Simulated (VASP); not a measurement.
# B16P15 (a cell with a defect) in VASP: notebook, part 2 of 2

VASP 6.6.1. The steps go on from the part before.

## Step 4: Single point, PBE

Contents of INCAR:

```
SYSTEM = B16P15
  PREC = Accurate
  ENCUT = 420
  EDIFF = 1E-6
  ISMEAR = -1
  SIGMA = 0.01
  LREAL = Auto
  LASPH = .TRUE.
  NELM = 120
  ALGO = Normal
  ISIF = 2
  LWAVE = .FALSE.
  LCHARG = .FALSE.
  GGA = PE
  NELECT = 120.0
  NBANDS = 82
  GGA_COMPAT = .FALSE.
```

Contents of KPOINTS:

```
regular mesh
0
G
  1 1 1
  0 0 0
```

Contents of POSCAR:

```
B16P15
1.0
   -4.5480984000      4.5480984000     -4.5480984000
    4.5480984000      4.5480984000      4.5480984000
    4.5480984000     -4.5480984000     -4.5480984000
B P
16 15
Direct
    0.0010303207      0.0012455755      0.0074318973
   -0.0009033446      0.2499662276      0.7551697870
   -0.0017111547      0.4999033222      0.5062278336
    0.0003467383      0.7506182144      0.2559264109
    0.2497661440     -0.0007052398      0.7552190384
    0.2240085659      0.2241343327      0.4730044979
    0.2487392313      0.4998614366      0.2499192849
    0.2487889224      0.7497285019      0.0051317052
    0.4996536574     -0.0016717976      0.5061235043
    0.4996181481      0.2489379957      0.2498593698
    0.4997406169      0.4998887007      0.0252093270
    0.4996901562      0.7756953983      0.7489156347
    0.7505297159      0.0005238453      0.2559906136
    0.7495755809      0.2490107734      0.0051443478
    0.7754599153      0.4997365492      0.7487377582
    0.7505493944      0.7507461800      0.5008803240
   -0.0018122959     -0.0016855396      0.7462333049
    0.0010601134      0.2523940555      0.4985541870
    0.0012344720      0.4998793562      0.2477241917
   -0.0017117044      0.7510171724     -0.0027193783
    0.2522450921      0.0011886286      0.4985898062
    0.2529494525      0.2531728425      0.2478158784
    0.2455237116      0.4998688023     -0.0050305640
    0.2485451942      0.7475323093      0.7461851529
    0.4997528198      0.0014431306      0.2476548221
    0.4997621643      0.2456935628     -0.0050236380
    0.4997147819      0.7464934136      0.4945975883
    0.7509276844     -0.0014437902     -0.0025924021
    0.7473108981      0.2485960946      0.7460397075
    0.7463323573      0.4998443965      0.4945221722
    0.7538928797      0.7539895135      0.2492812161
```

Potentials or basis: VASP PAW PBE potentials, release 64 (B, P).

Started as:

```sh
$ cat potpaw_PBE.64/B/POTCAR potpaw_PBE.64/P/POTCAR > POTCAR
$ mpirun -np 1 vasp_gam > vasp.out
```

OUTCAR:

```text
SYSTEM = B16P15
   PREC = Accurate
   ENCUT = 420
   EDIFF = 1E-6
   ISMEAR = -1
   LREAL = Auto
   LASPH = .TRUE.
   NELM = 120
   ISIF = 2
   GGA = PE
   NELECT = 120.0

 ion  position               nearest neighbor table
   1  0.001  0.001  0.007-  28 1.94  20 1.94  22 1.96  17 2.04
   2  0.999  0.250  0.755-  23 1.93  29 1.96  17 1.96  18 2.03
   3  0.998  0.500  0.506-  18 1.94  24 1.94  30 1.96  19 2.04
   4  0.000  0.751  0.256-  31 1.93  19 1.96  21 1.96  20 2.03
   5  0.250  0.999  0.755-  26 1.93  17 1.96  24 1.96  21 2.03
   6  0.224  0.224  0.473-  18 1.91  21 1.91  22 1.94
   7  0.249  0.500  0.250-  19 1.94  22 1.95  27 1.95  23 2.00
   8  0.249  0.750  0.005-  23 1.93  20 1.96  25 1.96  24 2.03
   9  0.500  0.998  0.506-  21 1.94  29 1.94  27 1.96  25 2.04
  10  0.500  0.249  0.250-  25 1.94  22 1.95  30 1.95  26 2.00
  11  0.500  0.500  0.025-  31 1.94  26 1.94  23 1.94
  12  0.500  0.776  0.749-  24 1.91  28 1.91  27 1.94
  13  0.751  0.001  0.256-  31 1.93  25 1.96  18 1.96  28 2.03
  14  0.750  0.249  0.005-  26 1.93  28 1.96  19 1.96  29 2.03
  15  0.775  0.500  0.749-  29 1.91  20 1.91  30 1.94
  16  0.751  0.751  0.501-  17 1.94  27 1.95  30 1.95  31 2.00
  17  0.998  0.998  0.746-  16 1.94   5 1.96   2 1.96   1 2.04
  18  0.001  0.252  0.499-   6 1.91   3 1.94  13 1.96   2 2.03
  19  0.001  0.500  0.248-   7 1.94   4 1.96  14 1.96   3 2.04
  20  0.998  0.751  0.997-  15 1.91   1 1.94   8 1.96   4 2.03
  21  0.252  0.001  0.499-   6 1.91   9 1.94   4 1.96   5 2.03
[... 8 lines left out ...]
  30  0.746  0.500  0.495-  15 1.94  16 1.95  10 1.95   3 1.96
  31  0.754  0.754  0.249-   4 1.93  13 1.93  11 1.94  16 2.00

  LATTYP: Found a body centered cubic cell.
 ALAT       =     9.0961968000

  Lattice vectors:

 A1 = (  -4.5480984000,   4.5480984000,  -4.5480984000)
 A2 = (   4.5480984000,   4.5480984000,   4.5480984000)
 A3 = (   4.5480984000,  -4.5480984000,  -4.5480984000)

Analysis of symmetry for initial positions (statically):
=====================================================================
 Subroutine PRICEL returns:
 Original cell was already a primitive cell.
[... 181 lines left out ...]
   GGA     = PE    functional components
   LHFCALC =     F    Hartree Fock is set to
   AEXX    =    0.0000 exact exchange contribution
   IVDW    =     0    specifies the selected vdW correction
   LEPSILON=     F    determine dielectric tensor
   LRPA    =     F    only Hartree local field effects (RPA)
 non-spin polarized calculation
  energy-cutoff  :      420.00
  volume of cell :      376.31
 maximum number of plane-waves:      3698
 NGX is ok and might be reduce to    54
   NGX = 27   NGY = 27   NGZ = 27

 number of electron     120.0000000 magnetization

 Free energy of the ion-electron system (eV)
  ---------------------------------------------------
  ext. energy  EPLUGINS =         0.00000000
  ---------------------------------------------------
  free energy    TOTEN  =      -213.92999471 eV

  energy without entropy =     -213.92999471  energy(sigma->0) =     -213.92999471

 E-fermi :   6.3238     XC(G=0): -10.5519

 val. band max:        6.0908717691   @ k =   0.0000   0.0000   0.0000
 cond. band min:       6.5535399867   @ k =   0.0000   0.0000   0.0000
 fundamental gap:      0.4626682175
 Fermi energy:         6.3238162111

 k-point     1 :       0.0000    0.0000    0.0000
  band No.  band energies     occupation
      1      -8.4624      2.00000
      2      -5.8920      2.00000
      3      -5.8917      2.00000
      4      -5.8457      2.00000
      5      -5.8365      2.00000
      6      -5.8245      2.00000
[... 64 lines left out ...]
     71      10.2022      0.00000
     72      10.5248      0.00000
 [bands above 72 left out]

------------------------ aborting loop because EDIFF is reached ----------------------------------------

  FORCE on cell =-STRESS in cart. coord.  units (eV):
  Direction    XX          YY          ZZ          XY          YZ          ZX
  --------------------------------------------------------------------------------------
  -------------------------------------------------------------------------------------
  Total      -30.6369320    -30.5806515    -30.6579823      4.9130897     -4.9485913      5.0103790
  in kB     -130.4386537   -130.1990357   -130.5282766     20.9177866    -21.0689369     21.3320018
  external PRESSURE =    -130.3886553 kB  Pullay stress =       0.0000000 kB

 VOLUME and BASIS-vectors are now :
 -----------------------------------------------------------------------------
  energy-cutoff  :      420.00
  volume of cell :      376.31
      direct lattice vectors                 reciprocal lattice vectors
    -4.548098400  4.548098400 -4.548098400     0.000000000  0.109936056 -0.109936056
     4.548098400  4.548098400  4.548098400     0.109936056  0.109936056  0.000000000
     4.548098400 -4.548098400 -4.548098400     0.109936056  0.000000000 -0.109936056

 POSITION                                       TOTAL-FORCE (eV/Angst)
 -----------------------------------------------------------------------------------
      0.03478     -0.02345     -0.03282         0.000613     -0.001937     -0.007452
      0.02747      2.24627     -6.84171        -0.004001      0.001733     -0.002065
      0.03567      4.51155     -4.56908        -0.003117      0.000144      0.005180
      4.57629      2.25148      2.24833        -0.001267      0.004554      0.005528
      6.84374      2.24604     -0.02588        -0.009028      0.006915     -0.004705
      2.15184     -0.11307     -2.15070        -0.000888     -0.007179      0.002630
[... 23 lines left out ...]
      1.12808      3.41860     -3.37019         0.006902     -0.006487     -0.007174
      1.13420      5.72424     -1.13332         0.008620      0.003653      0.002777
 -----------------------------------------------------------------------------------
    total drift:                                0.002713     -0.003363     -0.000595

  FREE ENERGIE OF THE ION-ELECTRON SYSTEM (eV)
  ---------------------------------------------------
  free  energy   TOTEN  =      -213.9299947059 eV

  energy  without entropy=     -213.9299947058  energy(sigma->0) =     -213.92999471
```

OSZICAR:

```text
N       E                     dE             d eps       ncg     rms          rms(c)
DAV:   1     0.668218161751E+03    0.66822E+03   -0.53373E+04   164   0.117E+03
DAV:   2    -0.141108560334E+03   -0.80933E+03   -0.74511E+03   222   0.237E+02
DAV:   3    -0.220103037722E+03   -0.78994E+02   -0.77252E+02   208   0.723E+01
DAV:   4    -0.222146644513E+03   -0.20436E+01   -0.20349E+01   208   0.138E+01
DAV:   5    -0.222191289169E+03   -0.44645E-01   -0.44457E-01   200   0.194E+00    0.276E+01
DAV:   6    -0.215319419641E+03    0.68719E+01   -0.14712E+01   174   0.896E+00    0.150E+01
DAV:   7    -0.213988359893E+03    0.13311E+01   -0.46481E+00   200   0.519E+00    0.396E+00
DAV:   8    -0.213921781231E+03    0.66579E-01   -0.34410E-01   192   0.172E+00    0.115E+00
DAV:   9    -0.213927556454E+03   -0.57752E-02   -0.28251E-02   216   0.485E-01    0.449E-01
DAV:  10    -0.213929437414E+03   -0.18810E-02   -0.20813E-03   192   0.146E-01    0.156E-01
DAV:  11    -0.213929890485E+03   -0.45307E-03   -0.65223E-04   200   0.752E-02    0.496E-02
DAV:  12    -0.213929976843E+03   -0.86358E-04   -0.71867E-05   192   0.274E-02    0.226E-02
DAV:  13    -0.213929992742E+03   -0.15898E-04   -0.15961E-05   200   0.132E-02    0.710E-03
DAV:  14    -0.213929994714E+03   -0.19727E-05   -0.32276E-06   192   0.587E-03    0.362E-03
DAV:  15    -0.213929994706E+03    0.84565E-08   -0.18312E-07   112   0.138E-03
   1 F= -.21392999E+03 E0= -.21392999E+03  d E =-.117247E-09
```

It took 1.8 min on 1 thread of Intel Xeon 8259CL, shared host; peak memory 0.36 GiB.

Results:

```
Free energy   : -213.9300 eV
Largest force : 0.015 eV/Å
```

Forces on the atoms (eV/Å):
```
B    0.001 -0.002 -0.007
B   -0.004  0.002 -0.002
B   -0.003  0.000  0.005
B   -0.001  0.005  0.006
B   -0.009  0.007 -0.005
B   -0.001 -0.007  0.003
B   -0.009  0.006 -0.003
B   -0.009  0.006 -0.003
B   -0.002  0.007  0.001
B   -0.001  0.008  0.002
B    0.004 -0.006 -0.004
B    0.000  0.004  0.006
B   -0.008  0.002  0.005
B   -0.005  0.005  0.006
B    0.001  0.004 -0.005
B   -0.008  0.000 -0.003
P    0.002  0.001  0.011
P    0.002 -0.007 -0.006
P    0.000  0.003 -0.002
P   -0.004  0.003 -0.006
P    0.001 -0.008  0.004
P    0.000 -0.004 -0.006
P    0.005  0.000 -0.002
P    0.002  0.000  0.002
P    0.005 -0.011 -0.002
P    0.008 -0.005  0.005
P    0.012 -0.010 -0.002
P    0.002  0.002  0.008
P    0.006 -0.002 -0.003
P    0.007 -0.006 -0.007
P    0.009  0.004  0.003
```

Caveat: the k points lie up to 0.98 Å⁻¹ apart; the cell carries a net charge on a neutralising background, which shifts energy and pressure; the cell is charged against a uniform background, so pressure and absolute levels hang on convention.
